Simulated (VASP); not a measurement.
Input of a VASP 6.6.1 run:

File POSCAR:

```
GdCu
1.0
    3.5020000000      0.0000000000      0.0000000000
    0.0000000000      3.5020000000      0.0000000000
    0.0000000000      0.0000000000      3.5020000000
Gd Cu
1 1
Direct
    0.5000000000      0.5000000000      0.5000000000
    0.0000000000      0.0000000000      0.0000000000
```

The input INCAR.step1:

```
PREC = Accurate ; ENCUT = 520
ISMEAR = 1 ; SIGMA = 0.15
LREAL = False ; LASPH = True
NELM = 150 ; ISPIN = 2
MAGMOM = 4.9 0 ; LMAXMIX = 6
NBANDS = 26 ; GGA = PE
ALGO = Normal ; EDIFF = 1E-4
LWAVE = True ; LCHARG = False
```

File INCAR.step2:

```
PREC = Accurate ; ENCUT = 520
EDIFF = 1E-6 ; ISMEAR = 1
SIGMA = 0.15 ; LREAL = False
LASPH = True ; NELM = 150
ALGO = Normal ; ISIF = 2
LWAVE = False ; LCHARG = False
ISPIN = 2 ; MAGMOM = 4.9 0
LORBIT = 11 ; LMAXMIX = 6
METAGGA = R2SCAN ; LMIXTAU = True
NBANDS = 26 ; ISTART = 1
```

KPOINTS

```
regular mesh
0
Gamma
  10 10 10
```

Potentials or basis: VASP PAW PBE potentials, release 64 (Gd, Cu).

Launch:

```sh
$ cat potpaw_PBE.64/Gd/POTCAR potpaw_PBE.64/Cu/POTCAR > POTCAR
$ cp INCAR.step1 INCAR
$ mpirun -np 1 vasp_std > vasp.out
$ cp INCAR.step2 INCAR
$ mpirun -np 1 vasp_std > vasp.out
```

Problem. What does it give for the site moments?

Solution. Gd +6.89; Cu +0.01 μB.

Problem. Estimate the net moment.

Solution. 7.38 μB per cell.

 The state reached can hang on the start; a lower one may exist.

The r2SCAN single point behind this (2 atoms in its input) needed 9.4 min (wall time) on one MPI rank of Intel Xeon Platinum 8259CL (Skylake/Cascade Lake). The host was shared with other jobs.
